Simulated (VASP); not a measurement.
# Fe (P6_3/mmc) in VASP: notebook

The runs below take Fe through single point, relaxation of cell and atoms, with r2SCAN.

All numbers are computed with VASP 6.6.1; they aren't measurements. Logs are shortened: lines on timing, memory, paths and dates and some standing lists are left out, and cuts for length are marked.

## 1. The cell of the first run

It takes space group P6_3/mmc (No. 194, hexagonal). Conventional cell: a = 3.595 Å, b = 3.595 Å, c = 4.818 Å, α = 90.00°, β = 90.00°, γ = 120.00°. Within 2.7 Å of Fe (site symmetry 3m) lie 4 Fe at 2.05 to 2.11 Å.

## 2. Single point, r2SCAN

POSCAR reads:

```
Fe
1.0
    3.5953423285      0.0000000000      0.0000000000
   -1.7976711642      3.1136577918      0.0000000000
    0.0000000000      0.0000000000      4.8175647001
Fe
4
Direct
    0.3333333333      0.6666666667      0.4627684970
    0.6666666667      0.3333333333      0.9627684970
    0.6666666667      0.3333333333      0.5372315030
    0.3333333333      0.6666666667      0.0372315030
```

INCAR.step1 reads:

```
SYSTEM = Fe
PREC = Accurate
ENCUT = 520
ISMEAR = 0
SIGMA = 0.1
LREAL = .FALSE.
LASPH = .TRUE.
NELM = 100
NBANDS = 24
GGA = PE
ALGO = Normal
EDIFF = 1E-4
LWAVE = .TRUE.
LCHARG = .FALSE.
```

INCAR.step2 reads:

```
SYSTEM = Fe
PREC = Accurate
ENCUT = 520
EDIFF = 1E-6
ISMEAR = 0
SIGMA = 0.1
LREAL = .FALSE.
LASPH = .TRUE.
NELM = 100
ALGO = Normal
ISIF = 2
LWAVE = .FALSE.
LCHARG = .FALSE.
METAGGA = R2SCAN
LMIXTAU = .TRUE.
NBANDS = 24
ISTART = 1
```

KPOINTS reads:

```
Automatic mesh
0
G
  15 15 10
  0 0 0
```

Potentials or basis: VASP PAW PBE potentials, release 64 (Fe).

Command:

```bash
$ cat potpaw_PBE.64/Fe/POTCAR > POTCAR
$ cp INCAR.step1 INCAR
$ mpirun -np 1 vasp_std > vasp.out
$ cp INCAR.step2 INCAR
$ mpirun -np 1 vasp_std > vasp.out
```

OUTCAR:

```text
SYSTEM = Fe
   PREC = Accurate
   ENCUT = 520
   EDIFF = 1E-6
   ISMEAR = 0
   LREAL = .FALSE.
   LASPH = .TRUE.
   NELM = 100
   ISIF = 2
   METAGGA = R2SCAN
   ISTART = 1

 ion  position               nearest neighbor table
   1  0.333  0.667  0.463-   4 2.05   3 2.11   3 2.11   3 2.11   4 2.77
   2  0.667  0.333  0.963-   3 2.05   4 2.11   4 2.11   4 2.11   3 2.77
   3  0.667  0.333  0.537-   2 2.05   1 2.11   1 2.11   1 2.11   2 2.77
   4  0.333  0.667  0.037-   1 2.05   2 2.11   2 2.11   2 2.11   1 2.77

  LATTYP: Found a hexagonal cell.
 ALAT       =     3.5953423285
 C/A-ratio  =     1.3399460357

  Lattice vectors:

 A1 = (   3.5953423285,   0.0000000000,   0.0000000000)
 A2 = (  -1.7976711642,   3.1136577918,   0.0000000000)
 A3 = (   0.0000000000,   0.0000000000,   4.8175647001)

Analysis of symmetry for initial positions (statically):
=====================================================================
 Subroutine PRICEL returns:
 Original cell was already a primitive cell.

 Routine SETGRP: Setting up the symmetry group for a
 hexagonal supercell.

 Subroutine GETGRP returns: Found 24 space group operations
 (whereof 12 operations were pure point group operations)
 out of a pool of 24 trial point group operations.

The static configuration has the point symmetry D_3d.
 The point group associated with its full space group is D_6h.

Analysis of symmetry for dynamics (positions and initial velocities):
=====================================================================
 Subroutine PRICEL returns:
 Original cell was already a primitive cell.

 Routine SETGRP: Setting up the symmetry group for a
 hexagonal supercell.

 Subroutine GETGRP returns: Found 24 space group operations
 (whereof 12 operations were pure point group operations)
 out of a pool of 24 trial point group operations.

The dynamic configuration has the point symmetry D_3d.
 The point group associated with its full space group is D_6h.

 Subroutine INISYM returns: Found 24 space group operations
 (whereof 12 operations are pure point group operations),
 and found     1 'primitive' translations

----------------------------------------------------------------------------------------

                                     Primitive cell

  volume of cell :      53.9310

  direct lattice vectors                    reciprocal lattice vectors
     3.595342329  0.000000000  0.000000000     0.278137632  0.160582836  0.000000000
    -1.797671164  3.113657792  0.000000000     0.000000000  0.321165673  0.000000000
     0.000000000  0.000000000  4.817564700     0.000000000  0.000000000  0.207573756

  length of vectors
     3.595342329  3.595342328  4.817564700     0.321165673  0.321165673  0.207573756

  position of ions in fractional coordinates (direct lattice)
     0.333333333  0.666666667  0.462768497
     0.666666667  0.333333333  0.962768497
     0.666666667  0.333333333  0.537231503
     0.333333333  0.666666667  0.037231503

  ion indices of the primitive-cell ions
   primitive index   ion index
                 1           1
                 2           2
                 3           3
                 4           4

----------------------------------------------------------------------------------------

 KPOINTS: Automatic mesh

Automatic generation of k-mesh.
 Grid dimensions read from file:
 generate k-points for:   15   15   10

 Generating k-lattice:

  Cartesian coordinates                     Fractional coordinates (reciprocal lattice)
     0.018542509  0.010705522  0.000000000     0.066666667  0.000000000  0.000000000
     0.000000000  0.021411045  0.000000000     0.000000000  0.066666667  0.000000000
     0.000000000  0.000000000  0.020757376     0.000000000  0.000000000  0.100000000

  Length of vectors
     0.021411045  0.021411045  0.020757376

  Shift w.r.t. Gamma in fractional coordinates (k-lattice)
     0.000000000  0.000000000  0.000000000

 Subroutine IBZKPT returns following result:
 ===========================================

 Found    162 irreducible k-points:

 Following reciprocal coordinates:
            Coordinates               Weight
  0.000000  0.000000  0.000000      1.000000
  0.066667  0.000000  0.000000      6.000000
  0.133333  0.000000  0.000000      6.000000
  0.200000  0.000000  0.000000      6.000000
  0.266667  0.000000  0.000000      6.000000
  0.333333  0.000000  0.000000      6.000000
[... 16 lines left out ...]
  0.333333  0.200000  0.000000     12.000000
  0.400000  0.200000  0.000000      6.000000
 [... further k-points ...]
   k-points           NKPTS =    162   k-points in BZ     NKDIM =    162   number of bands    NBANDS=     24
   number of dos      NEDOS =    301   number of ions     NIONS =      4
   total plane-waves  NPLWV =  28224
   dimension x,y,z NGX =    28 NGY =   28 NGZ =   36
   dimension x,y,z NGXF=    56 NGYF=   56 NGZF=   72
   ions per type =               4
   NGX,Y,Z   is equivalent  to a cutoff of  12.95, 12.95, 12.42 a.u.
   NGXF,Y,Z  is equivalent  to a cutoff of  25.89, 25.89, 24.85 a.u.
 SYSTEM =  Fe
   PREC   = accura    normal or accurate (medium, high low for compatibility)
   ISTART =      1    job   : 0-new  1-cont  2-samecut
   ICHARG =      0    charge: 1-file 2-atom 10-const
   ISPIN  =      1    spin polarized calculation?
   LNONCOLLINEAR =      F non collinear calculations
   LSORBIT =      F    spin-orbit coupling
   LASPH  =      T    aspherical Exc in radial PAW
   ENCUT  =  520.0 eV  38.22 Ry    6.18 a.u.   6.68  6.68  8.96*2*pi/ulx,y,z
   NELM   =    100;   NELMIN=  2; NELMDL=  0     # of ELM steps
   EDIFF  = 0.1E-05   stopping-criterion for ELM
   LREAL  =      F    real-space projection
   EDIFFG = 0.1E-04   stopping-criterion for IOM
   NSW    =      0    number of steps for IOM
   IBRION =     -1    ionic relax: 0-MD 1-quasi-New 2-CG
   NFREE  =      0    steps in history (QN), initial steepest desc. (CG)
   ISIF   =      2    stress and relaxation
   ISYM   =      2    0-nonsym 1-usesym 2-fastsym
   POTIM  = 0.5000    time-step for ionic-motion
   TEBEG  =    0.0;   TEEND  =   0.0 temperature during run
   PSTRESS=    0.0 pullay stress
   NELECT =      32.0000    total number of electrons
   NUPDOWN=      -1.0000    fix difference up-down
   EMIN   =  10.00;   EMAX   =-10.00  energy-range for DOS
   EFERMI =   0.00;   METHOD = LEGACY
   ISMEAR =     0;   SIGMA  =   0.10  broadening in eV -4-tet -1-fermi 0-gaus
   EFERMI_NEDOS =   21; number of points for ismear=-14 and -15
   IALGO  =     38    algorithm
   IMIX   =      4    mixing-type and parameters
     AMIX     =   0.40;   BMIX     =  1.00
     AMIX_MAG =   1.60;   BMIX_MAG =  1.00
  volume/ion in A,a.u.               =      13.48        90.99
  Fermi-wavevector in a.u.,A,eV,Ry     =   1.375663  2.599625 25.748312  1.892448
  Thomas-Fermi vector in A             =   2.500978
   LORBIT       =      0    0 simple, 1 ext, 2 COOP (PROOUT), +10 PAW based schemes
   METAGGA = R2SCAN    functional components
   LHFCALC =     F    Hartree Fock is set to
   AEXX    =    0.0000 exact exchange contribution
   IVDW    =     0    specifies the selected vdW correction
   LEPSILON=     F    determine dielectric tensor
   LRPA    =     F    only Hartree local field effects (RPA)
 non-spin polarized calculation
 Gauss-broadening in eV      SIGMA  =   0.10
  energy-cutoff  :      520.00
  volume of cell :       53.93
 maximum number of plane-waves:      1482
 NGX is ok and might be reduce to    28
   NGX = 13   NGY = 13   NGZ = 17

 number of electron      31.9999987 magnetization

 Free energy of the ion-electron system (eV)
  ---------------------------------------------------
  ext. energy  EPLUGINS =         0.00000000
  ---------------------------------------------------
  free energy    TOTEN  =       -50.36050497 eV

  energy without entropy =      -50.33359935  energy(sigma->0) =      -50.34705216

 E-fermi :   4.2399     XC(G=0): -12.7358

 val. band max:        4.2394740007   @ k =   0.4667   0.0667   0.1000
 cond. band min:       4.2510122227   @ k =   0.3333   0.0000   0.1000
 fundamental gap:      0.0115382220
 Fermi energy:         4.2399211956

 k-point     1 :       0.0000    0.0000    0.0000
  band No.  band energies     occupation
      1      -3.2861      2.00000
      2       0.4201      2.00000
      3       0.4513      2.00000
      4       0.4513      2.00000
      5       0.9157      2.00000
      6       1.4014      2.00000
[... 16 lines left out ...]
     23       8.8763      0.00000
     24      13.1626      0.00000

 k-point     2 :       0.0667    0.0000    0.0000
  band No.  band energies     occupation
      1      -3.2100      2.00000
      2       0.3212      2.00000
      3       0.4274      2.00000
      4       0.5453      2.00000
      5       0.9666      2.00000
      6       1.3063      2.00000
[... 16 lines left out ...]
     23       8.8882      0.00000
     24      12.5618      0.00000

 k-point     3 :       0.1333    0.0000    0.0000
  band No.  band energies     occupation
      1      -2.9846      2.00000
      2       0.2013      2.00000
      3       0.3692      2.00000
      4       0.6397      2.00000
      5       1.1117      2.00000
      6       1.1517      2.00000
[... 16 lines left out ...]
     23       8.9240      0.00000
     24      11.2598      0.00000

 k-point     4 :       0.2000    0.0000    0.0000
  band No.  band energies     occupation
      1      -2.6194      2.00000
      2       0.0708      2.00000
      3       0.3022      2.00000
      4       0.7064      2.00000
      5       1.0239      2.00000
      6       1.3280      2.00000
[... 16 lines left out ...]
     23       8.9853      0.00000
     24       9.8189      0.00000

 k-point     5 :       0.2667    0.0000    0.0000
  band No.  band energies     occupation
      1      -2.1333      2.00000
      2      -0.0582      2.00000
      3       0.2451      2.00000
      4       0.7416      2.00000
      5       0.8907      2.00000
      6       1.3282      2.00000
[... 16 lines left out ...]
     23       8.4649      0.00000
     24       9.0783      0.00000

 k-point     6 :       0.3333    0.0000    0.0000
  band No.  band energies     occupation
      1      -1.5622      2.00000
      2      -0.1582      2.00000
      3       0.2059      2.00000
      4       0.6851      2.00000
      5       0.7523      2.00000
      6       1.2472      2.00000
[... 16 lines left out ...]
     23       7.3367      0.00000
     24       9.2167      0.00000
[... 379 lines left out ...]
 k-point    21 :       0.2000    0.2000    0.0000
  band No.  band energies     occupation
      1      -1.4466      2.00000
      2      -0.1022      2.00000
      3      -0.0063      2.00000
      4       0.6302      2.00000
      5       0.6683      2.00000
      6       1.2195      2.00000
[... 16 lines left out ...]
     23       7.5654      0.00000
     24       7.9277      0.00000

 k-point    22 :       0.2667    0.2000    0.0000
  band No.  band energies     occupation
      1      -0.9294      2.00000
      2      -0.2099      2.00000
      3      -0.0325      2.00000
      4       0.5059      2.00000
      5       0.5694      2.00000
      6       1.0584      2.00000
[... 16 lines left out ...]
     23       7.1135      0.00000
     24       7.9541      0.00000

 k-point    23 :       0.3333    0.2000    0.0000
  band No.  band energies     occupation
      1      -0.5016      2.00000
      2      -0.2590      2.00000
      3      -0.0692      2.00000
      4       0.3592      2.00000
      5       0.5835      2.00000
      6       0.9556      2.00000
[... 16 lines left out ...]
     23       6.5216      0.00000
     24       8.7312      0.00000

 k-point    24 :       0.4000    0.2000    0.0000
  band No.  band energies     occupation
      1      -0.3784      2.00000
      2      -0.1767      2.00000
      3      -0.1172      2.00000
      4       0.2771      2.00000
      5       0.6185      2.00000
      6       0.9204      2.00000
[... 16 lines left out ...]
     23       6.2313      0.00000
     24       9.1492      0.00000

 [... further k-points ...]
[... 5 lines left out ...]
  --------------------------------------------------------------------------------------
  -------------------------------------------------------------------------------------
  Total       -0.3208737     -0.3208737     -0.1547565     -0.0000000      0.0000000      0.0000000
  in kB       -9.5324835     -9.5324835     -4.5974889     -0.0000000      0.0000000      0.0000000
  external PRESSURE =      -7.8874853 kB  Pullay stress =       0.0000000 kB

 VOLUME and BASIS-vectors are now :
 -----------------------------------------------------------------------------
  energy-cutoff  :      520.00
  volume of cell :       53.93
      direct lattice vectors                 reciprocal lattice vectors
     3.595342329  0.000000000  0.000000000     0.278137632  0.160582836  0.000000000
    -1.797671164  3.113657792  0.000000000     0.000000000  0.321165673  0.000000000
     0.000000000  0.000000000  4.817564700     0.000000000  0.000000000  0.207573756

 POSITION                                       TOTAL-FORCE (eV/Angst)
 -----------------------------------------------------------------------------------
     -0.00000      2.07577      2.22942         0.000000      0.000000     -0.019181
      1.79767      1.03789      4.63820         0.000000     -0.000000     -0.019181
      1.79767      1.03789      2.58815        -0.000000      0.000000      0.019181
     -0.00000      2.07577      0.17937         0.000000      0.000000      0.019181
 -----------------------------------------------------------------------------------
    total drift:                                0.000000      0.000000     -0.000000

  FREE ENERGIE OF THE ION-ELECTRON SYSTEM (eV)
  ---------------------------------------------------
  free  energy   TOTEN  =       -50.3605049727 eV

  energy  without entropy=      -50.3335993477  energy(sigma->0) =      -50.34705216
```

Wall time 13 min (1 thread of AMD EPYC 7R43 (Zen 3), shared host); peak memory 0.26 GiB.

Results:

- Free energy: -50.3605 eV
- Pressure: -0.8 GPa
- Largest force: 0.019 eV/Å
- Band gap on the k mesh: zero (band 16 reaches 4.66 eV, above the bottom of band 17 at 3.08 eV)

Forces in eV/Å, atoms in the order of the input:
```
Fe   0.000  0.000 -0.019
Fe   0.000  0.000 -0.019
Fe   0.000  0.000  0.019
Fe   0.000  0.000  0.019
```

Caveat: the PAW data sets were made with another functional, which shifts forces and pressure a little; the run has no spin polarisation. Spin polarisation is off, so any magnetic state and its effect on volume and gap are missing.

## 3. Single point, r2SCAN

POSCAR reads:

```
Fe
1.0
    3.5886383460      0.0000000000      0.0000000000
   -1.7943191730      3.1078519726      0.0000000000
    0.0000000000      0.0000000000      4.8359434021
Fe
4
Direct
    0.3333333333      0.6666666667      0.4620999176
    0.6666666667      0.3333333333      0.9620999176
    0.6666666667      0.3333333333      0.5379000824
    0.3333333333      0.6666666667      0.0379000824
```

INCAR.step1 reads:

```
PREC = Accurate
ENCUT = 520
ISMEAR = 0
SIGMA = 0.1
LREAL = F
LASPH = T
NELM = 100
NBANDS = 24
GGA = PE
ALGO = Normal
EDIFF = 1E-4
LWAVE = T
LCHARG = F
```

INCAR.step2 reads:

```
PREC = Accurate
ENCUT = 520
EDIFF = 1E-6
ISMEAR = 0
SIGMA = 0.1
LREAL = F
LASPH = T
NELM = 100
ALGO = Normal
ISIF = 2
LWAVE = F
LCHARG = F
METAGGA = R2SCAN
LMIXTAU = T
NBANDS = 24
ISTART = 1
```

KPOINTS reads:

```
Automatic mesh
0
Gamma
  6 6 4
```

Potentials or basis: VASP PAW PBE potentials, release 64 (Fe).

Command:

```bash
$ cat potpaw_PBE.64/Fe/POTCAR > POTCAR
$ cp INCAR.step1 INCAR
$ mpirun -np 1 vasp_std > vasp.out
$ cp INCAR.step2 INCAR
$ mpirun -np 1 vasp_std > vasp.out
```

Run time: 2 min. Hardware: 1 thread of AMD EPYC 7R43 (Zen 3), shared host; peak memory 0.15 GiB.

It converged, with:

```
Free energy            : -50.3693 eV
Pressure               : -0.7 GPa
Largest force          : 0.037 eV/Å
Band gap on the k mesh : zero (band 16 reaches 4.58 eV, above the bottom of band 17 at 3.30 eV)
```

Forces in eV/Å, atoms in the order of the input:
```
Fe   0.000  0.000 -0.037
Fe   0.000  0.000 -0.037
Fe   0.000  0.000  0.037
Fe   0.000  0.000  0.037
```

Stress tensor (GPa, compression positive):
```
-0.82  0.00  0.00
 0.00 -0.82  0.00
 0.00  0.00 -0.33
```

Levels at points of the mesh, in eV from the Fermi level:
```tsv
k point	band 12	band 13	band 14	band 15	band 16	band 17	band 18	band 19	band 20	band 21
(0.00, 0.00, 0.00)	-1.78	-1.76	-1.76	-0.76	-0.74	-0.74	0.16	0.16	1.08	1.08
(0.50, 0.00, 0.00)	-1.69	-0.84	-0.80	-0.72	-0.07	0.57	0.75	1.09	1.61	1.65
(0.00, 0.00, 0.50)	-2.21	-1.28	-1.28	-1.28	-1.28	-0.64	-0.64	0.66	0.66	0.66
(0.50, 0.00, 0.50)	-2.39	-1.46	-1.46	0.13	0.13	0.48	0.48	0.85	0.85	1.27
```

Caveat: the PAW data sets were made with another functional, which shifts forces and pressure a little; the run has no spin polarisation.

(Part 1 of 2 ends here.)
